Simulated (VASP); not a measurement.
Here is a VASP 6.6.1 calculation.

File INCAR:

```
ALGO     = Normal         # electronic algorithm
EDIFF    = 1E-7           # SCF threshold, eV
EDIFFG   = -0.03          # ionic threshold
ENCUT    = 500            # plane-wave cutoff, eV
GGA      = CA             # functional
GGA_COMPAT= F            
IBRION   = 2              # ionic algorithm
ISIF     = 8              # what is computed and relaxed
ISMEAR   = -1             # smearing method
LASPH    = T              # aspherical terms in the spheres
LCHARG   = F              # write CHGCAR
LREAL    = F              # projectors in reciprocal space
LWAVE    = F              # write WAVECAR
NELM     = 120            # most SCF steps
NELMIN   = 4            
NSW      = 80             # ionic steps
PREC     = Accurate       # precision mode
SIGMA    = 0.05           # smearing width, eV
```

Contents of KPOINTS:

```
k-points
0
Gamma
  8 8 8
```

POSCAR

```
Si
1.0
    0.0000000000      2.7135600000      2.7135600000
    2.7135600000      0.0000000000      2.7135600000
    2.7135600000      2.7135600000      0.0000000000
Si
2
Direct
    0.7500000000      0.7500000000      0.7500000000
    0.5000000000      0.5000000000      0.5000000000
```

Potentials or basis: VASP PAW LDA potentials, release 64 (Si).

Launch:

```console
$ cat potpaw_LDA.64/Si/POTCAR > POTCAR
$ mpirun -np 1 vasp_std > vasp.out
```

Estimate the space group after relaxing (to 0.1 Å).

Fd-3m (No. 227).

What does it give for the relaxed volume?

19.72 Å³/atom.

The path:
```tsv
step	energy change (eV)	largest force (eV/Å)	pressure (GPa)	volume (Å³)
1	0.0000	0.0000	-1.26	39.96
2	-0.0011	0.0000	0.93	39.06
3	-0.0021	0.0000	0.00	39.43
```

LDA usually gives volumes a few per cent too small. Zero-point motion and thermal expansion aren't in these numbers.

Cost: the LDA cell relaxation behind this (2 atoms in its input) needed 9.6 s on one MPI rank of Intel Xeon 8481C. The host was shared with other jobs, which can slow a run.
